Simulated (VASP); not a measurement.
Here is a VASP 6.6.1 calculation.

File INCAR:

```
PREC = Accurate
ENCUT = 520
EDIFF = 1E-7
ISMEAR = 0
SIGMA = 0.1
LREAL = F
LASPH = T
NELM = 100
ALGO = Normal
ISIF = 2
LWAVE = F
LCHARG = F
GGA = PE
NBANDS = 25
```

File KPOINTS:

```
Automatic mesh
0
Gamma
  4 4 4
```

File POSCAR:

```
MgAuI3
1.0
    5.6859233704      0.0000000000      0.0000000000
    0.0000000000      5.6859233704      0.0000000000
    0.0000000000      0.0000000000      5.6859233704
Mg Au I
1 1 3
Direct
    0.5000000000      0.5000000000      0.5000000000
    0.0000000000      0.0000000000      0.0000000000
    0.5000000000      0.0000000000      0.0000000000
    0.0000000000      0.5000000000      0.0000000000
    0.0000000000      0.0000000000      0.5000000000
```

Potentials or basis: VASP PAW PBE potentials, release 64 (Mg, Au, I).

Launch:

```console
$ cat potpaw_PBE.64/Mg/POTCAR potpaw_PBE.64/Au/POTCAR potpaw_PBE.64/I/POTCAR > POTCAR
$ mpirun -np 1 vasp_std > vasp.out
```

Task: What does it give for the band gap on the k mesh?

Result: Zero (bands 17 and 18 overlap by 2.51 eV).

Task: Estimate the pressure.

Result: 0.0 GPa.

Caveat: spin-orbit coupling is left out, which moves the levels of the heavy elements.

Run time: the PBE single point behind this (5 atoms in its input) took 21 s of wall time on one MPI rank of Intel Xeon 6975P-C (Granite Rapids). The host was shared with other jobs.
